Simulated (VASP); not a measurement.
Write the native input for VASP 6.6.1 that does the following.

```yaml
Task: single point
Functional: r2SCAN
Potentials_or_basis: VASP PAW PBE potentials, release 64 (Al, Ru_pv)
Cutoff: 520 eV
k_mesh: 18 × 18 × 18
Occupations: gaussian, width 0.1 eV
Spin: no spin polarisation
Dipole_correction: no
Further_INCAR_settings: ALGO = Normal; EDIFF = 1e-06; NBANDS = 16
```

Crystal: AlRu.

```
Al Ru
1.0
     2.89302    0.00000    0.00000
     0.00000    2.89302    0.00000
     0.00000    0.00000    2.89302
Al Ru
1 1
Cartesian
  0.0000 0.0000 0.0000
  1.4465 1.4465 1.4465
```

This cell differs from its parent crystal: equal strain along all axes, cell held: -3.0 %.

The input as run:

POSCAR

```
AlRu
1.0
    2.8930205768      0.0000000000      0.0000000000
    0.0000000000      2.8930205768      0.0000000000
    0.0000000000      0.0000000000      2.8930205768
Al Ru
1 1
Direct
    0.0000000000      0.0000000000      0.0000000000
    0.5000000000      0.5000000000      0.5000000000
```

INCAR.step1

```
  PREC = Accurate
  ENCUT = 520
  ISMEAR = 0
  SIGMA = 0.1
  LREAL = False
  LASPH = True
  NELM = 60
  NBANDS = 16
  GGA = PE
  ALGO = Normal
  EDIFF = 1E-4
  LWAVE = True
  LCHARG = False
```

INCAR.step2

```
  PREC = Accurate
  ENCUT = 520
  EDIFF = 1E-6
  ISMEAR = 0
  SIGMA = 0.1
  LREAL = False
  LASPH = True
  NELM = 60
  ALGO = Normal
  ISIF = 2
  LWAVE = False
  LCHARG = False
  METAGGA = R2SCAN
  LMIXTAU = True
  NBANDS = 16
  ISTART = 1
```

KPOINTS

```
regular mesh
0
Gamma
  18 18 18
```

Potentials or basis: VASP PAW PBE potentials, release 64 (Al, Ru_pv).

The run is started by

```sh
$ cat potpaw_PBE.64/Al/POTCAR potpaw_PBE.64/Ru_pv/POTCAR > POTCAR
$ cp INCAR.step1 INCAR
$ mpirun -np 1 vasp_std > vasp.out
$ cp INCAR.step2 INCAR
$ mpirun -np 1 vasp_std > vasp.out
```

Results of the run:

* Pressure: 24.9 GPa
* Band gap on the k mesh: zero (an odd number of electrons rules out a gap without spin polarisation)

Caveat: the cell differs from its parent crystal (equal strain along all axes, cell held: -3.0 %); the cell stands under pressure; the PAW data sets were made with another functional, which shifts forces and pressure a little.

Wall time 3.1 min on 1 thread of Intel(R) Xeon(R) Platinum 8375C CPU @ 2.90GHz (Ice Lake), on a shared host, peak memory 0.21 GiB.
